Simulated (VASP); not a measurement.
Re:

```
Re
1.0
    -1.54368    1.54368    1.54368
     1.54368   -1.54368    1.54368
     1.54368    1.54368   -1.54368
Re
1
Direct
  0.00000 0.00000 0.00000
```

This isn't the form of Re at room conditions, which is hcp.

- Program: VASP 6.6.1
- Task: relaxation of cell and atoms
- Functional: revPBE
- Potentials or basis: VASP PAW PBE potentials, release 64 (Re)
- Cutoff: 600 eV
- k mesh: 14 × 14 × 14
- Occupations: fermi-dirac, width 0.1 eV
- Spin: no spin polarisation

At the start: pressure 11.8 GPa; volume 14.71 Å³/atom.

**Question.** How do energy, volume and symmetry change on relaxing?

**Answer.** Over 4 steps the energy falls by 16.8 meV/atom and the volume is 15.19 Å³/atom (+3.2 %); space group Im-3m (No. 229, to 0.1 Å) before and after.

The path:
```
step  energy change (eV)  largest force (eV/Å)  pressure (GPa)  volume (Å³)
   1              0.0000                0.0000           11.85        14.71
   2              0.2059                0.0000          -32.13        17.15
   3             -0.0168                0.0000           -0.57        15.21
   4             -0.0168                0.0000           -0.03        15.19
```

Final structure:
```
Re
1.0
    -1.55998    1.55998    1.55998
     1.55998   -1.55998    1.55998
     1.55998    1.55998   -1.55998
Re
1
Direct
  0.00000 0.00000 0.00000
```

Caveat: the PAW data sets were made with another functional, which shifts forces and pressure a little.

Run time: the revPBE cell relaxation behind this needed 39 s of wall time on one MPI rank of Intel Xeon 8259CL. Command: `mpirun -np 1 vasp_std > vasp.out`. The host was shared with other jobs, which can slow a run.
